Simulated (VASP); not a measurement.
# Cd2C (fluorite type) (Fm-3m) in VASP: further runs, part 2 of 2

VASP 6.6.1. The steps go on from the part before.

## (3) Electric field gradients, PBE

INCAR reads:

```
SYSTEM = Cd2C
  PREC = Accurate
  ENCUT = 520
  EDIFF = 1E-8
  ISMEAR = -1
  SIGMA = 0.03
  LREAL = .FALSE.
  LASPH = .TRUE.
  NELM = 120
  ALGO = Normal
  ISIF = 2
  LWAVE = .FALSE.
  LCHARG = .FALSE.
  GGA = PE
  LEFG = .TRUE.
  NBANDS = 21
  GGA_COMPAT = .FALSE.
```

KPOINTS reads:

```
Automatic mesh
0
G
  10 10 10
  0 0 0
```

POSCAR reads:

```
Cd2C
1.0
    0.0000000000      2.9436491089      2.9436491089
    2.9436491089      0.0000000000      2.9436491089
    2.9436491089      2.9436491089      0.0000000000
C Cd
1 2
Direct
    0.0000000000      0.0000000000      0.0000000000
    0.2500000000      0.2500000000      0.2500000000
    0.7500000000      0.7500000000      0.7500000000
```

Potentials or basis: VASP PAW PBE potentials, release 64 (C, Cd).

Started as:

```console
$ cat potpaw_PBE.64/C/POTCAR potpaw_PBE.64/Cd/POTCAR > POTCAR
$ mpirun -np 1 vasp_std > vasp.out
```

OUTCAR:

```text
SYSTEM = Cd2C
   PREC = Accurate
   ENCUT = 520
   EDIFF = 1E-8
   ISMEAR = -1
   LREAL = .FALSE.
   LASPH = .TRUE.
   NELM = 120
   ISIF = 2
   GGA = PE

 ion  position               nearest neighbor table
   1  0.000  0.000  0.000-   3 2.55   3 2.55   3 2.55   2 2.55   3 2.55   2 2.55   2 2.55   2 2.55

   2  0.250  0.250  0.250-   1 2.55   1 2.55   1 2.55   1 2.55   3 2.94   3 2.94   3 2.94   3 2.94
                             3 2.94   3 2.94
   3  0.750  0.750  0.750-   1 2.55   1 2.55   1 2.55   1 2.55   2 2.94   2 2.94   2 2.94   2 2.94
                             2 2.94   2 2.94

  LATTYP: Found a face centered cubic cell.
 ALAT       =     5.8872982178

  Lattice vectors:

 A1 = (   0.0000000000,   2.9436491089,   2.9436491089)
 A2 = (   2.9436491089,   0.0000000000,   2.9436491089)
 A3 = (   2.9436491089,   2.9436491089,   0.0000000000)

Analysis of symmetry for initial positions (statically):
=====================================================================
 Subroutine PRICEL returns:
 Original cell was already a primitive cell.

 Routine SETGRP: Setting up the symmetry group for a
 face centered cubic supercell.

 Subroutine GETGRP returns: Found 48 space group operations
 (whereof 48 operations were pure point group operations)
 out of a pool of 48 trial point group operations.

The static configuration has the point symmetry O_h .

Analysis of symmetry for dynamics (positions and initial velocities):
=====================================================================
 Subroutine PRICEL returns:
 Original cell was already a primitive cell.

 Routine SETGRP: Setting up the symmetry group for a
 face centered cubic supercell.

 Subroutine GETGRP returns: Found 48 space group operations
 (whereof 48 operations were pure point group operations)
 out of a pool of 48 trial point group operations.

The dynamic configuration has the point symmetry O_h .

 Subroutine INISYM returns: Found 48 space group operations
 (whereof 48 operations are pure point group operations),
 and found     1 'primitive' translations

----------------------------------------------------------------------------------------

                                     Primitive cell

  volume of cell :      51.0139

  direct lattice vectors                    reciprocal lattice vectors
     0.000000000  2.943649109  2.943649109    -0.169857202  0.169857202  0.169857202
     2.943649109  0.000000000  2.943649109     0.169857202 -0.169857202  0.169857202
     2.943649109  2.943649109  0.000000000     0.169857202  0.169857202 -0.169857202

  length of vectors
     4.162948493  4.162948493  4.162948493     0.294201303  0.294201303  0.294201303

  position of ions in fractional coordinates (direct lattice)
     0.000000000  0.000000000  0.000000000
     0.250000000  0.250000000  0.250000000
     0.750000000  0.750000000  0.750000000

  ion indices of the primitive-cell ions
   primitive index   ion index
                 1           1
                 2           2
                 3           3

[... 79 lines left out ...]
   POTIM  = 0.5000    time-step for ionic-motion
   TEBEG  =    0.0;   TEEND  =   0.0 temperature during run
   PSTRESS=    0.0 pullay stress
   NELECT =      28.0000    total number of electrons
   NUPDOWN=      -1.0000    fix difference up-down
   EMIN   =  10.00;   EMAX   =-10.00  energy-range for DOS
   EFERMI =   0.00;   METHOD = LEGACY
   ISMEAR =    -1;   SIGMA  =   0.03  broadening in eV -4-tet -1-fermi 0-gaus
   EFERMI_NEDOS =   21; number of points for ismear=-14 and -15
   IALGO  =     38    algorithm
   IMIX   =      4    mixing-type and parameters
     AMIX     =   0.40;   BMIX     =  1.00
     AMIX_MAG =   1.60;   BMIX_MAG =  1.00
  volume/ion in A,a.u.               =      17.00       114.75
  Fermi-wavevector in a.u.,A,eV,Ry     =   1.340391  2.532972 24.444877  1.796648
  Thomas-Fermi vector in A             =   2.468707
   LORBIT       =      0    0 simple, 1 ext, 2 COOP (PROOUT), +10 PAW based schemes
   GGA     = PE    functional components
   LHFCALC =     F    Hartree Fock is set to
   AEXX    =    0.0000 exact exchange contribution
   IVDW    =     0    specifies the selected vdW correction
   LEPSILON=     F    determine dielectric tensor
   LRPA    =     F    only Hartree local field effects (RPA)
 non-spin polarized calculation
  energy-cutoff  :      520.00
  volume of cell :       51.01
 maximum number of plane-waves:      1390
   NGX = 15   NGY = 15   NGZ = 15

 number of electron      28.0000012 magnetization

 Free energy of the ion-electron system (eV)
  ---------------------------------------------------
  ext. energy  EPLUGINS =         0.00000000
  ---------------------------------------------------
  free energy    TOTEN  =        -7.30430822 eV

  energy without entropy =       -7.30312963  energy(sigma->0) =       -7.30371892

 E-fermi :   3.1991     XC(G=0): -11.0811

 val. band max:        3.1832034198   @ k =   0.2000   0.0000   0.0000
 cond. band min:       3.2328795517   @ k =  -0.1000   0.1000   0.0000
 fundamental gap:      0.0496761318
 Fermi energy:         3.1991357879

 k-point     1 :       0.0000    0.0000    0.0000
  band No.  band energies     occupation
      1      -8.4546      2.00000
      2      -6.4868      2.00000
      3      -6.4868      2.00000
      4      -6.3555      2.00000
      5      -6.3555      2.00000
      6      -6.3555      2.00000
[... 565 lines left out ...]
     20      15.0873      0.00000
     21      15.4525      0.00000

 [... further k-points ...]

------------------------ aborting loop because EDIFF is reached ----------------------------------------

  FORCE on cell =-STRESS in cart. coord.  units (eV):
  Direction    XX          YY          ZZ          XY          YZ          ZX
  --------------------------------------------------------------------------------------
  -------------------------------------------------------------------------------------
  Total        0.2214633      0.2214633      0.2214633     -0.0000000     -0.0000000      0.0000000
  in kB        6.9554330      6.9554330      6.9554330     -0.0000000     -0.0000000      0.0000000
  external PRESSURE =       6.9554330 kB  Pullay stress =       0.0000000 kB

 VOLUME and BASIS-vectors are now :
 -----------------------------------------------------------------------------
  energy-cutoff  :      520.00
  volume of cell :       51.01
      direct lattice vectors                 reciprocal lattice vectors
     0.000000000  2.943649109  2.943649109    -0.169857202  0.169857202  0.169857202
     2.943649109  0.000000000  2.943649109     0.169857202 -0.169857202  0.169857202
     2.943649109  2.943649109  0.000000000     0.169857202  0.169857202 -0.169857202

 POSITION                                       TOTAL-FORCE (eV/Angst)
 -----------------------------------------------------------------------------------
      0.00000      0.00000      0.00000        -0.000000      0.000000     -0.000000
      1.47182      1.47182      1.47182        -0.000000     -0.000000     -0.000000
      4.41547      4.41547      4.41547         0.000000      0.000000      0.000000
 -----------------------------------------------------------------------------------
    total drift:                               -0.000000     -0.000000      0.000000

  FREE ENERGIE OF THE ION-ELECTRON SYSTEM (eV)
  ---------------------------------------------------
  free  energy   TOTEN  =        -7.3043082185 eV

  energy  without entropy=       -7.3031296301  energy(sigma->0) =       -7.30371892

 Electric field gradients (V/A^2)
---------------------------------------------------------------------
 ion       V_xx      V_yy      V_zz      V_xy      V_xz      V_yz
---------------------------------------------------------------------
   1      -0.000    -0.000    -0.000     0.000     0.000     0.000
   2       0.000    -0.000     0.000     0.002     0.002     0.002
   3       0.000    -0.000     0.000     0.002     0.002     0.002
---------------------------------------------------------------------

 Electric field gradients after diagonalization (V/A^2)
 (convention: |V_zz| > |V_xx| > |V_yy|)
----------------------------------------------------------------------
 ion       V_xx      V_yy      V_zz     asymmetry (V_yy - V_xx)/ V_zz
----------------------------------------------------------------------
   1      -0.000    -0.000     0.000       0.000
   2      -0.002    -0.002     0.003       0.000
   3      -0.002    -0.002     0.003       0.000
----------------------------------------------------------------------

           NMR quadrupolar parameters

 Cq : quadrupolar parameter    Cq=e*Q*V_zz/h
 eta: asymmetry parameters     (V_yy - V_xx)/ V_zz
 Q  : nuclear electric quadrupole moment in mb (millibarn)
----------------------------------------------------------------------
 ion       Cq(MHz)       eta       Q (mb)
----------------------------------------------------------------------
   1       0.000       0.000       1.000
   2       0.000       0.000       1.000
   3       0.000       0.000       1.000
----------------------------------------------------------------------
```

Run time: 76 s. Hardware: 1 thread of Intel Xeon 8481C, shared host; peak memory 0.2 GiB.

Results:

```yaml
Free_energy: -7.3043 eV
Pressure: 0.7 GPa
Band_gap_on_the_k_mesh: zero (bands 14 and 15 overlap by 0.54 eV)
Largest_electric_field_gradient_by_atom: under 0.05 V/Å² on every atom
```

Levels at points of the mesh, in eV from the Fermi level:
| k point | band 12 | band 13 | band 14 | band 15 | band 16 | band 17 |
| --- | --- | --- | --- | --- | --- | --- |
| (0.00, 0.00, 0.00) | -1.86 | 0.17 | 0.17 | 0.17 | 3.96 | 3.96 |
| (0.50, 0.00, 0.00) | -5.95 | -0.64 | -0.64 | -0.36 | 4.39 | 5.05 |
| (0.50, 0.50, 0.00) | -4.55 | -2.60 | -2.60 | 0.89 | 1.50 | 5.07 |

The gap in the log of VASP goes by the Fermi energy; the results here count the filled bands.